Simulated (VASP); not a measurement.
Here is a VASP 6.6.1 calculation.

Contents of INCAR:

```
SYSTEM = GaSb
  PREC = Accurate
  ENCUT = 520
  EDIFF = 1E-6
  ISMEAR = 0
  SIGMA = 0.1
  LREAL = .FALSE.
  LASPH = .TRUE.
  NELM = 100
  ALGO = Normal
  ISIF = 2
  LWAVE = .FALSE.
  LCHARG = .FALSE.
  GGA = PS
  ISYM = 0
  NBANDS = 16
```

Contents of KPOINTS:

```
Automatic mesh
0
G
  9 9 10
  0 0 0
```

POSCAR

```
GaSb
1.0
    4.3044884346      0.0000000000      0.0000000000
   -2.1522442173      3.7277963347      0.0000000000
    2.1522442173     -1.2425987782      3.5448529321
Ga Sb
1 1
Direct
    0.0000000000      0.0000000000      0.0000000000
    0.7500000000      0.2500000000      0.7500000000
```

Potentials or basis: VASP PAW PBE potentials, release 64 (Ga_d, Sb).

The run is started by

```bash
$ cat potpaw_PBE.64/Ga_d/POTCAR potpaw_PBE.64/Sb/POTCAR > POTCAR
$ mpirun -np 1 vasp_std > vasp.out
```

**Question.** What does it give for the largest force?

**Answer.** 0.070 eV/Å.

**Question.** Predict the pressure.

**Answer.** 0.3 GPa.

Forces in eV/Å, atoms in the order of the input:
```
Ga   0.001 -0.001  0.070
Sb  -0.001  0.001 -0.070
```

Caveat: the PAW data sets were made with another functional, which shifts forces and pressure a little.

Run time: the PBEsol single point behind this (2 atoms in its input) needed 81 s of wall time on one MPI rank of Intel Xeon Platinum 8559C (Emerald Rapids). The host was shared, so the time is rough.
